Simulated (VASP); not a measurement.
Input of a VASP 6.6.1 run:

File INCAR:

```
  PREC = Accurate
  ENCUT = 400
  EDIFF = 1E-6
  ISMEAR = 0
  SIGMA = 0.04
  LREAL = F
  LASPH = T
  NELM = 120
  ALGO = Normal
  ISIF = 2
  LWAVE = F
  LCHARG = F
  LDIPOL = T
  IDIPOL = 3
  DIPOL = 0.5 0.5 0.632
  GGA = PE
  IVDW = 12
  NBANDS = 12
  GGA_COMPAT = F
  NELMDL = -8
```

File KPOINTS:

```
Automatic mesh
0
Gamma
  12 12 1
```

The input POSCAR:

```
As
1.0
    3.5943749694      0.0000000000      0.0000000000
   -1.7971874847      3.1128200342      0.0000000000
    0.0000000000      0.0000000000     22.4800000000
As
2
Direct
    0.0000000000      0.0000000000      0.6012293514
    0.3333333333      0.6666666667      0.6630035658
```

Potentials or basis: VASP PAW PBE potentials, release 64 (As).

The run is started by

```sh
$ cat potpaw_PBE.64/As/POTCAR > POTCAR
$ mpirun -np 1 vasp_std > vasp.out
```

(1) Estimate the largest force.

(2) What does it give for the dispersion energy per atom?

(3) Predict the band gap on the k mesh.

Answers

(1) 0.129 eV/Å.

(2) -0.209 eV.

(3) 1.63 eV (least direct gap 1.98 eV).

Timing: the PBE+D3(BJ) single point behind this (2 atoms in its input) took 50 s on one MPI rank of Intel Xeon 8481C. The host was shared, so the time is rough.
